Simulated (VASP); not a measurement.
Input of a VASP 6.6.1 run:

File POSCAR:

```
MgI2
1.0
    4.1572130612      0.0000000000      0.0000000000
   -2.0786065306      3.6002521199      0.0000000000
    0.0000000000      0.0000000000      6.8733253065
Mg I
1 2
Direct
    0.0000000000      0.0000000000      0.0000000000
    0.3333333333      0.6666666667      0.2426220900
    0.6666666667      0.3333333333      0.7573779100
```

Contents of INCAR.step1:

```
SYSTEM = MgI2
PREC = Accurate ; ENCUT = 520
EDIFF = 1E-5 ; ISMEAR = 0
SIGMA = 0.01 ; LREAL = .FALSE.
LASPH = .TRUE. ; NELM = 60
ALGO = Normal ; ISIF = 2
LWAVE = .TRUE. ; LCHARG = .FALSE.
GGA = PE ; NBANDS = 15
```

File INCAR.step2:

```
SYSTEM = MgI2
PREC = Accurate ; ENCUT = 520
EDIFF = 1E-6 ; ISMEAR = 0
SIGMA = 0.01 ; LREAL = .FALSE.
LASPH = .TRUE. ; NELM = 60
ALGO = Normal ; ISIF = 2
LWAVE = .FALSE. ; LCHARG = .FALSE.
GGA = PE ; LHFCALC = .TRUE.
AEXX = 0.25 ; PRECFOCK = Normal
ISTART = 1 ; NBANDS = 15
```

KPOINTS

```
Automatic mesh
0
G
  6 6 2
  0 0 0
```

Potentials or basis: VASP PAW PBE potentials, release 64 (Mg, I).

Run with:

```bash
$ cat potpaw_PBE.64/Mg/POTCAR potpaw_PBE.64/I/POTCAR > POTCAR
$ cp INCAR.step1 INCAR
$ mpirun -np 1 vasp_std > vasp.out
$ cp INCAR.step2 INCAR
$ mpirun -np 1 vasp_std > vasp.out
```

(1) Estimate the largest force.

(2) Estimate the pressure.

(3) What does it give for the band gap on the k mesh?

Results:

(1) 0.117 eV/Å.

(2) 0.2 GPa.

(3) 5.20 eV (least direct gap 5.37 eV).

Caveat: the k points lie up to 0.46 Å⁻¹ apart; the PAW data sets were made with another functional, which shifts forces and pressure a little; spin-orbit coupling is left out, which moves the levels of the heavy elements; this functional lacks dispersion, which binds layers or chains, so the pressure and a relaxed spacing across them are unreliable.

The PBE0 single point behind this (3 atoms in its input) took 31 min (wall time) on one MPI rank of virtual AMD Turin. The host was shared, so the time is rough.
